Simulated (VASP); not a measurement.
ScRu3:

```xyz
4
Lattice="3.9384 0.0000 0.0000 0.0000 3.9384 0.0000 0.0000 0.0000 3.9384" Properties=species:S:1:pos:R:3 pbc="T T T"
Sc    0.1500   -0.1500    0.1500
Ru    0.0000    1.9692    1.9692
Ru    1.9692    0.0000    1.9692
Ru    1.9692    1.9692    0.0000
```

```yaml
Program: VASP 6.6.1
Task: relaxation of the atoms
Functional: PBEsol
Potentials_or_basis: VASP PAW PBE potentials, release 64 (Sc_sv, Ru_pv)
Cutoff: 520 eV
k_mesh: 5 × 5 × 5
Occupations: fermi-dirac, width 0.1 eV
Spin: no spin polarisation
```

At the start: pressure -6.9 GPa; volume 15.27 Å³/atom.

Task: How do energy, volume and symmetry change on relaxing?

Result: Over 10 steps the energy falls by 70.1 meV/atom at a fixed cell; space group R3m (No. 160, to 0.1 Å) before, Pm-3m (No. 221, to 0.1 Å).

Step by step:
```tsv
step	energy change (eV)	largest force (eV/Å)	pressure (GPa)
1	0.0000	2.1665	-6.88
2	-0.2461	0.6715	-8.62
3	-0.2665	0.1312	-8.58
4	-0.2664	0.1372	-8.60
5	-0.2694	0.1235	-8.73
6	-0.2762	0.0856	-9.01
7	-0.2796	0.0415	-9.15
8	-0.2802	0.0332	-9.17
9	-0.2802	0.0295	-9.17
10	-0.2802	0.0010	-9.17
```

Final structure:
```
CELL_PARAMETERS angstrom
3.93844 0.00000 0.00000
0.00000 3.93844 0.00000
0.00000 0.00000 3.93844
ATOMIC_POSITIONS crystal
Sc 0.00957 0.99043 0.00957
Ru 0.00945 0.49046 0.50954
Ru 0.50954 0.99055 0.50954
Ru 0.50954 0.49046 0.00945
```

Caveat: the PAW data sets were made with another functional, which shifts forces and pressure a little.

Cost: the PBEsol relaxation behind this (4 atoms in its input) needed 7 min on one MPI rank of AMD EPYC 7R13. Command: `mpirun -np 1 vasp_std > vasp.out`. The host was shared with other jobs, which can slow a run.
